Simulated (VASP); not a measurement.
Write the native input for VASP 6.6.1 that does the following.

| Property | Result |
| --- | --- |
| Task | single point |
| Functional | PBE |
| Dispersion | D3(BJ) |
| Potentials or basis | VASP PAW PBE potentials, release 64 (C, N) |
| Cutoff | 520 eV |
| k mesh | 5 × 8 × 1 |
| Occupations | gaussian, width 0.05 eV |
| Spin | no spin polarisation |
| Dipole correction | yes |
| Further INCAR settings | LREAL = Auto; ALGO = Normal; EDIFF = 1e-06; NBANDS = 62 |

The structure of C10N lies in POSCAR:

```
C10N
1.0
    5.0304222913      0.0000000000      0.0000000000
    0.0000000000      3.5570457144      0.0000000000
    0.0000000000      0.0000000000     23.3751415636
C N
20 2
Direct
    0.2500000000      0.0000000000      0.1711219583
    0.7500000000      0.0000000000      0.1711219583
    0.0000000000      0.2500000000      0.1711219583
    0.5000000000      0.2500000000      0.1711219583
    0.0000000000      0.5000000000      0.2249229405
    0.5000000000      0.5000000000      0.2249229405
    0.2500000000      0.7500000000      0.2249229405
    0.7500000000      0.7500000000      0.2249229405
    0.2500000000      0.0023818349      0.2785827709
    0.7500000000      0.0023818349      0.2785827709
    0.0000000000      0.2476181651      0.2785827709
    0.5000000000      0.2476181651      0.2785827709
    0.0000000000      0.5094747643      0.3338767234
    0.5000000000      0.5094747643      0.3338767234
    0.2500000000      0.7405252357      0.3338767234
    0.7500000000      0.7405252357      0.3338767234
    0.2500000000      0.0286707462      0.3796829011
    0.7500000000      0.0286707462      0.3796829011
    0.0000000000      0.2213292538      0.3796829011
    0.5000000000      0.2213292538      0.3796829011
    0.2500000000      0.2786707462      0.5037463209
    0.2500000000      0.2786707462      0.5508048595
```

The input as run:

INCAR

```
  PREC = Accurate
  ENCUT = 520
  EDIFF = 1E-6
  ISMEAR = 0
  SIGMA = 0.05
  LREAL = Auto
  LASPH = True
  NELM = 60
  ALGO = Normal
  ISIF = 2
  LWAVE = False
  LCHARG = False
  LDIPOL = True
  IDIPOL = 3
  DIPOL = 0.5 0.5 0.300
  GGA = PE
  IVDW = 12
  NBANDS = 62
```

KPOINTS

```
regular mesh
0
Gamma
  5 8 1
```

Potentials or basis: VASP PAW PBE potentials, release 64 (C, N).

The run is started by

```bash
$ cat potpaw_PBE.64/C/POTCAR potpaw_PBE.64/N/POTCAR > POTCAR
$ mpirun -np 1 vasp_std > vasp.out
```

It gave:

```
Largest force              : 4.363 eV/Å
Band gap on the k mesh     : zero (bands 45 and 46 overlap by 0.02 eV)
Dispersion energy per atom : -0.142 eV
```

Caveat: the standard files for N, O and F lose accuracy on very short bonds.

It took 18 min on 1 thread of Intel(R) Xeon(R) Platinum 8275CL CPU @ 3.00GHz (Skylake/Cascade Lake) (shared host), peak memory 0.6 GiB.
